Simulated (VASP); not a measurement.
# FeSi (P2_13) in VASP: a series of runs

Runs on FeSi. Level: PBEsol. Tasks: single point, relaxation of cell and atoms.

Program: VASP 6.6.1. These are calculated values, not measurements. Logs are shortened: lines on timing, memory, paths and dates and some standing lists are left out, and cuts for length are marked.

### Step 1. The cell of the first run

The structure is cubic, space group P2_13 (No. 198). Conventional cell: a = 4.404 Å, b = 4.404 Å, c = 4.404 Å, α = 90.00°, β = 90.00°, γ = 90.00°. Within 3.0 Å of Fe (site symmetry 3) lie 7 Si at 2.26 to 2.47 Å and 6 Fe at 2.70 Å. Si (site symmetry 3) has 7 Fe at 2.26 to 2.47 Å and 6 Si at 2.73 Å within 3.0 Å.

### Step 2. Single point, PBEsol

Input file INCAR:

```
ALGO = Normal
EDIFF = 1E-6
ENCUT = 520
GGA = PS
ISIF = 2
ISMEAR = 0
LASPH = T
LCHARG = T
LELF = T
LREAL = F
LVHAR = T
LWAVE = F
NBANDS = 34
NELM = 100
PREC = Accurate
SIGMA = 0.01
```

Input file KPOINTS:

```
k-points
0
Gamma
  8 8 8
```

Input file POSCAR:

```
FeSi
1.0
    4.4035137366      0.0000000000      0.0000000000
    0.0000000000      4.4035137366      0.0000000000
    0.0000000000      0.0000000000      4.4035137366
Fe Si
4 4
Direct
    0.1368551473      0.1368551473      0.1368551473
    0.3631448527      0.8631448527      0.6368551473
    0.6368551473      0.3631448527      0.8631448527
    0.8631448527      0.6368551473      0.3631448527
    0.8409899856      0.8409899856      0.8409899856
    0.6590100144      0.1590100144      0.3409899856
    0.3409899856      0.6590100144      0.1590100144
    0.1590100144      0.3409899856      0.6590100144
```

Potentials or basis: VASP PAW PBE potentials, release 64 (Fe, Si).

Started as:

```
$ cat potpaw_PBE.64/Fe/POTCAR potpaw_PBE.64/Si/POTCAR > POTCAR
$ mpirun -np 1 vasp_std > vasp.out
```

OUTCAR:

```text
EDIFF = 1E-6
   ENCUT = 520
   GGA = PS
   ISIF = 2
   ISMEAR = 0
   LASPH = T
   LREAL = F
   NELM = 100
   PREC = Accurate

 ion  position               nearest neighbor table
   1  0.137  0.137  0.137-   5 2.26   6 2.29   7 2.29   8 2.29   7 2.47   8 2.47   6 2.47   3 2.70
                             4 2.70   4 2.70   3 2.70   2 2.70   2 2.70
   2  0.363  0.863  0.637-   6 2.26   5 2.29   7 2.29   8 2.29   7 2.47   8 2.47   5 2.47   3 2.70
                             3 2.70   4 2.70   4 2.70   1 2.70   1 2.70
   3  0.637  0.363  0.863-   7 2.26   6 2.29   5 2.29   8 2.29   8 2.47   6 2.47   5 2.47   1 2.70
                             2 2.70   2 2.70   1 2.70   4 2.70   4 2.70
   4  0.863  0.637  0.363-   8 2.26   6 2.29   7 2.29   5 2.29   6 2.47   5 2.47   7 2.47   1 2.70
                             1 2.70   2 2.70   2 2.70   3 2.70   3 2.70
   5  0.841  0.841  0.841-   1 2.26   2 2.29   3 2.29   4 2.29   3 2.47   4 2.47   2 2.47   6 2.73
                             7 2.73   8 2.73   6 2.73   8 2.73   7 2.73
   6  0.659  0.159  0.341-   2 2.26   1 2.29   3 2.29   4 2.29   3 2.47   4 2.47   1 2.47   8 2.73
                             5 2.73   5 2.73   7 2.73   7 2.73   8 2.73
   7  0.341  0.659  0.159-   3 2.26   2 2.29   1 2.29   4 2.29   4 2.47   2 2.47   1 2.47   8 2.73
                             5 2.73   8 2.73   6 2.73   6 2.73   5 2.73
   8  0.159  0.341  0.659-   4 2.26   2 2.29   3 2.29   1 2.29   2 2.47   1 2.47   3 2.47   7 2.73
                             5 2.73   7 2.73   5 2.73   6 2.73   6 2.73

  LATTYP: Found a simple cubic cell.
 ALAT       =     4.4035137366

  Lattice vectors:

 A1 = (   4.4035137366,   0.0000000000,   0.0000000000)
 A2 = (   0.0000000000,   4.4035137366,   0.0000000000)
 A3 = (   0.0000000000,   0.0000000000,   4.4035137366)

Analysis of symmetry for initial positions (statically):
=====================================================================
 Subroutine PRICEL returns:
 Original cell was already a primitive cell.

 Routine SETGRP: Setting up the symmetry group for a
 simple cubic supercell.

 Subroutine GETGRP returns: Found 12 space group operations
 (whereof  3 operations were pure point group operations)
 out of a pool of 48 trial point group operations.

The static configuration has the point symmetry C_3 .
 The point group associated with its full space group is T   .

Analysis of symmetry for dynamics (positions and initial velocities):
=====================================================================
 Subroutine PRICEL returns:
 Original cell was already a primitive cell.

 Routine SETGRP: Setting up the symmetry group for a
 simple cubic supercell.

 Subroutine GETGRP returns: Found 12 space group operations
 (whereof  3 operations were pure point group operations)
 out of a pool of 48 trial point group operations.

The dynamic configuration has the point symmetry C_3 .
 The point group associated with its full space group is T   .

 Subroutine INISYM returns: Found 12 space group operations
 (whereof  3 operations are pure point group operations),
 and found     1 'primitive' translations

----------------------------------------------------------------------------------------

                                     Primitive cell

  volume of cell :      85.3882

  direct lattice vectors                    reciprocal lattice vectors
     4.403513737  0.000000000  0.000000000     0.227091377  0.000000000  0.000000000
     0.000000000  4.403513737  0.000000000     0.000000000  0.227091377  0.000000000
     0.000000000  0.000000000  4.403513737     0.000000000  0.000000000  0.227091377

  length of vectors
     4.403513737  4.403513737  4.403513737     0.227091377  0.227091377  0.227091377

  position of ions in fractional coordinates (direct lattice)
     0.136855147  0.136855147  0.136855147
     0.363144853  0.863144853  0.636855147
     0.636855147  0.363144853  0.863144853
     0.863144853  0.636855147  0.363144853
     0.840989986  0.840989986  0.840989986
     0.659010014  0.159010014  0.340989986
     0.340989986  0.659010014  0.159010014
     0.159010014  0.340989986  0.659010014

  ion indices of the primitive-cell ions
   primitive index   ion index
                 1           1
                 2           2
                 3           3
                 4           4
                 5           5
                 6           6
                 7           7
                 8           8

----------------------------------------------------------------------------------------

 KPOINTS: k-points

Automatic generation of k-mesh.
 Grid dimensions read from file:
 generate k-points for:    8    8    8

 Generating k-lattice:

  Cartesian coordinates                     Fractional coordinates (reciprocal lattice)
     0.028386422  0.000000000  0.000000000     0.125000000  0.000000000  0.000000000
     0.000000000  0.028386422  0.000000000     0.000000000  0.125000000  0.000000000
     0.000000000  0.000000000  0.028386422     0.000000000  0.000000000  0.125000000

  Length of vectors
     0.028386422  0.028386422  0.028386422

  Shift w.r.t. Gamma in fractional coordinates (k-lattice)
     0.000000000  0.000000000  0.000000000

 Subroutine IBZKPT returns following result:
 ===========================================

 Found     45 irreducible k-points:

 Following reciprocal coordinates:
            Coordinates               Weight
  0.000000  0.000000  0.000000      1.000000
  0.125000  0.000000  0.000000      6.000000
  0.250000  0.000000  0.000000      6.000000
  0.375000  0.000000  0.000000      6.000000
  0.500000  0.000000  0.000000      3.000000
  0.125000  0.125000  0.000000     12.000000
[... 16 lines left out ...]
  0.250000  0.125000  0.125000     24.000000
  0.375000  0.125000  0.125000     24.000000
 [... further k-points ...]
   k-points           NKPTS =     45   k-points in BZ     NKDIM =     45   number of bands    NBANDS=     34
   number of dos      NEDOS =    301   number of ions     NIONS =      8
   total plane-waves  NPLWV =  46656
   dimension x,y,z NGX =    36 NGY =   36 NGZ =   36
   dimension x,y,z NGXF=    72 NGYF=   72 NGZF=   72
   ions per type =               4   4
   NGX,Y,Z   is equivalent  to a cutoff of  13.59, 13.59, 13.59 a.u.
   NGXF,Y,Z  is equivalent  to a cutoff of  27.18, 27.18, 27.18 a.u.
 SYSTEM =  unknown system
   PREC   = accura    normal or accurate (medium, high low for compatibility)
   ISTART =      0    job   : 0-new  1-cont  2-samecut
   ICHARG =      2    charge: 1-file 2-atom 10-const
   ISPIN  =      1    spin polarized calculation?
   LNONCOLLINEAR =      F non collinear calculations
   LSORBIT =      F    spin-orbit coupling
   LASPH  =      T    aspherical Exc in radial PAW
   ENCUT  =  520.0 eV  38.22 Ry    6.18 a.u.   8.19  8.19  8.19*2*pi/ulx,y,z
   NELM   =    100;   NELMIN=  2; NELMDL= -5     # of ELM steps
   EDIFF  = 0.1E-05   stopping-criterion for ELM
   LREAL  =      F    real-space projection
   EDIFFG = 0.1E-04   stopping-criterion for IOM
   NSW    =      0    number of steps for IOM
   IBRION =     -1    ionic relax: 0-MD 1-quasi-New 2-CG
   NFREE  =      0    steps in history (QN), initial steepest desc. (CG)
   ISIF   =      2    stress and relaxation
   ISYM   =      2    0-nonsym 1-usesym 2-fastsym
   POTIM  = 0.5000    time-step for ionic-motion
   TEBEG  =    0.0;   TEEND  =   0.0 temperature during run
   PSTRESS=    0.0 pullay stress
   NELECT =      48.0000    total number of electrons
   NUPDOWN=      -1.0000    fix difference up-down
   EMIN   =  10.00;   EMAX   =-10.00  energy-range for DOS
   EFERMI =   0.00;   METHOD = LEGACY
   ISMEAR =     0;   SIGMA  =   0.01  broadening in eV -4-tet -1-fermi 0-gaus
   EFERMI_NEDOS =   21; number of points for ismear=-14 and -15
   IALGO  =     38    algorithm
   IMIX   =      4    mixing-type and parameters
     AMIX     =   0.40;   BMIX     =  1.00
     AMIX_MAG =   1.60;   BMIX_MAG =  1.00
  volume/ion in A,a.u.               =      10.67        72.03
  Fermi-wavevector in a.u.,A,eV,Ry     =   1.351105  2.553219 24.837241  1.825486
  Thomas-Fermi vector in A             =   2.478555
   LORBIT       =      0    0 simple, 1 ext, 2 COOP (PROOUT), +10 PAW based schemes
   GGA     = PS    functional components
   LHFCALC =     F    Hartree Fock is set to
   AEXX    =    0.0000 exact exchange contribution
   IVDW    =     0    specifies the selected vdW correction
   LEPSILON=     F    determine dielectric tensor
   LRPA    =     F    only Hartree local field effects (RPA)
 non-spin polarized calculation
 Gauss-broadening in eV      SIGMA  =   0.01
  energy-cutoff  :      520.00
  volume of cell :       85.39
 maximum number of plane-waves:      2325
 NGX is ok and might be reduce to    36

 number of electron      48.0000004 magnetization

 Free energy of the ion-electron system (eV)
  ---------------------------------------------------
  ext. energy  EPLUGINS =         0.00000000
  ---------------------------------------------------
  free energy    TOTEN  =       -63.82194576 eV

  energy without entropy =      -63.82194576  energy(sigma->0) =      -63.82194576

 E-fermi :  10.0605     XC(G=0): -13.0498

 val. band max:       10.0148959188   @ k =   0.2500   0.1250   0.1250
 cond. band min:      10.1573712021   @ k =   0.3750   0.1250   0.1250
 fundamental gap:      0.1424752833
 Fermi energy:        10.0605070421

 k-point     1 :       0.0000    0.0000    0.0000
  band No.  band energies     occupation
      1      -3.4679      2.00000
      2       1.9988      2.00000
      3       1.9988      2.00000
      4       1.9988      2.00000
      5       4.8228      2.00000
      6       4.8228      2.00000
[... 26 lines left out ...]
     33      14.4785      0.00000
     34      14.4785      0.00000

 k-point     2 :       0.1250    0.0000    0.0000
  band No.  band energies     occupation
      1      -3.3489      2.00000
      2       1.2252      2.00000
      3       2.0673      2.00000
      4       2.5758      2.00000
      5       4.3441      2.00000
      6       4.8981      2.00000
[... 26 lines left out ...]
     33      14.6025      0.00000
     34      14.6564      0.00000

 k-point     3 :       0.2500    0.0000    0.0000
  band No.  band energies     occupation
      1      -2.9960      2.00000
      2       0.2696      2.00000
      3       2.2681      2.00000
      4       3.0452      2.00000
      5       4.0461      2.00000
      6       5.0569      2.00000
[... 26 lines left out ...]
     33      14.8497      0.00000
     34      14.8590      0.00000

 k-point     4 :       0.3750    0.0000    0.0000
  band No.  band energies     occupation
      1      -2.4225      2.00000
      2      -0.7309      2.00000
      3       2.5847      2.00000
      4       3.2656      2.00000
      5       3.9893      2.00000
      6       4.9150      2.00000
[... 26 lines left out ...]
     33      15.0673      0.00000
     34      15.1724      0.00000

 k-point     5 :       0.5000    0.0000    0.0000
  band No.  band energies     occupation
      1      -1.6531      2.00000
      2      -1.6531      2.00000
      3       2.9727      2.00000
      4       2.9727      2.00000
      5       4.4114      2.00000
      6       4.4114      2.00000
[... 621 lines left out ...]
 k-point    22 :       0.1250    0.1250    0.1250
  band No.  band energies     occupation
      1      -3.1128      2.00000
      2       0.9796      2.00000
      3       1.6379      2.00000
      4       2.8552      2.00000
      5       4.2635      2.00000
      6       5.0007      2.00000
[... 26 lines left out ...]
     33      14.3799      0.00000
     34      14.9079      0.00000

 k-point    23 :       0.2500    0.1250    0.1250
  band No.  band energies     occupation
      1      -2.7641      2.00000
      2       0.3692      2.00000
      3       1.6779      2.00000
      4       2.9867      2.00000
      5       4.0458      2.00000
      6       4.8350      2.00000
[... 26 lines left out ...]
     33      14.6353      0.00000
     34      14.8576      0.00000

 k-point    24 :       0.3750    0.1250    0.1250
  band No.  band energies     occupation
      1      -2.1983      2.00000
      2      -0.5487      2.00000
      3       2.0244      2.00000
      4       2.9782      2.00000
      5       3.8223      2.00000
      6       4.5878      2.00000
[... 26 lines left out ...]
     33      14.4189      0.00000
     34      15.1249      0.00000

 [... further k-points ...]

------------------------ aborting loop because EDIFF is reached ----------------------------------------

  FORCE on cell =-STRESS in cart. coord.  units (eV):
  Direction    XX          YY          ZZ          XY          YZ          ZX
  --------------------------------------------------------------------------------------
  -------------------------------------------------------------------------------------
  Total        0.3373282      0.3373282      0.3373282     -0.0000000     -0.0000000      0.0000000
  in kB        6.3294382      6.3294382      6.3294382     -0.0000000     -0.0000000      0.0000000
  external PRESSURE =       6.3294382 kB  Pullay stress =       0.0000000 kB

 VOLUME and BASIS-vectors are now :
 -----------------------------------------------------------------------------
  energy-cutoff  :      520.00
  volume of cell :       85.39
      direct lattice vectors                 reciprocal lattice vectors
     4.403513737  0.000000000  0.000000000     0.227091377  0.000000000  0.000000000
     0.000000000  4.403513737  0.000000000     0.000000000  0.227091377  0.000000000
     0.000000000  0.000000000  4.403513737     0.000000000  0.000000000  0.227091377

 POSITION                                       TOTAL-FORCE (eV/Angst)
 -----------------------------------------------------------------------------------
      0.60264      0.60264      0.60264         0.027021      0.027021      0.027021
      1.59911      3.80087      2.80440        -0.027021     -0.027021      0.027021
      2.80440      1.59911      3.80087         0.027021     -0.027021     -0.027021
      3.80087      2.80440      1.59911        -0.027021      0.027021     -0.027021
      3.70331      3.70331      3.70331         0.003681      0.003681      0.003681
      2.90196      0.70020      1.50155        -0.003681     -0.003681      0.003681
      1.50155      2.90196      0.70020         0.003681     -0.003681     -0.003681
      0.70020      1.50155      2.90196        -0.003681      0.003681     -0.003681
 -----------------------------------------------------------------------------------
    total drift:                               -0.000001     -0.000001     -0.000000

  FREE ENERGIE OF THE ION-ELECTRON SYSTEM (eV)
  ---------------------------------------------------
  free  energy   TOTEN  =       -63.8219457639 eV

  energy  without entropy=      -63.8219457639  energy(sigma->0) =      -63.82194576
```

Wall time 86 s (1 thread of Intel Xeon Platinum 8488C (Sapphire Rapids), shared host); peak memory 0.25 GiB.

Results:

```yaml
Free_energy: -63.8219 eV
Pressure: 0.6 GPa
Largest_force: 0.047 eV/Å
Band_gap_on_the_k_mesh: 0.14 eV (least direct gap 0.16 eV)
```

Forces on the atoms (eV/Å):
```
Fe   0.027  0.027  0.027
Fe  -0.027 -0.027  0.027
Fe   0.027 -0.027 -0.027
Fe  -0.027  0.027 -0.027
Si   0.004  0.004  0.004
Si  -0.004 -0.004  0.004
Si   0.004 -0.004 -0.004
Si  -0.004  0.004 -0.004
```

Caveat: the PAW data sets were made with another functional, which shifts forces and pressure a little. A k mesh can miss the band edges.

(Continued in part 2 of 2.)
